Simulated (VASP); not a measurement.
InGaAsP: single point with PBEsol

InGaAsP:

```
In As Ga P
1.0
     2.83000   -2.83000    0.00000
     0.00000    0.00000    5.66000
    -2.92538   -2.92538    0.00000
In As Ga P
1 1 1 1
Direct
  0.99887 0.98221 0.00517
  0.01194 0.26594 0.50882
  0.45302 0.50587 0.50698
  0.51011 0.76423 0.02591
```

```json
{"Program": "VASP 6.6.1", "Task": "single point", "Functional": "PBEsol", "Potentials or basis": "VASP PAW PBE potentials, release 64 (In_d, As, Ga_d, P)", "Cutoff": "400 eV", "k mesh": "4 × 3 × 4", "Occupations": "fermi-dirac, width 0.05 eV", "Spin": "no spin polarisation"}
```

```yaml
Pressure: 4.7 GPa
Largest_force: 3.010 eV/Å
Band_gap_on_the_k_mesh: 0.29 eV
```

Forces on the atoms (eV/Å):
```
In   0.613 -0.610  1.852
As  -1.642  1.708 -0.555
Ga   1.649 -1.987  1.512
P   -0.620  0.889 -2.808
```

Stress tensor (GPa, compression positive):
```
 5.01 -7.58  3.79
-7.58  4.76 -3.13
 3.79 -3.13  4.29
```

Levels at points of the mesh, in eV from the valence-band top:
| k point | band 16 | band 17 | band 18 | band 19 | band 20 | band 21 |
| --- | --- | --- | --- | --- | --- | --- |
| (0.00, 0.00, 0.00) | -0.83 | -0.11 | 0.00 | 0.29 | 1.00 | 1.58 |
| (0.50, 0.00, 0.00) | -3.36 | -1.69 | -1.06 | 1.90 | 3.08 | 4.58 |
| (0.00, 0.00, 0.50) | -3.30 | -1.84 | -1.30 | 2.14 | 2.52 | 4.39 |
| (0.50, 0.00, 0.50) | -2.88 | -2.68 | -2.63 | 0.70 | 1.33 | 1.43 |

Run time: 53 s on 1 thread of Intel Xeon 8481C, on a shared host, peak memory 0.21 GiB.

Caveat: the cell stands under pressure; semilocal functionals underestimate gaps, and a narrow one can read as zero; the PAW data sets were made with another functional, which shifts forces and pressure a little; spin-orbit coupling is left out, which moves the levels of the heavy elements. A k mesh can miss the band edges.
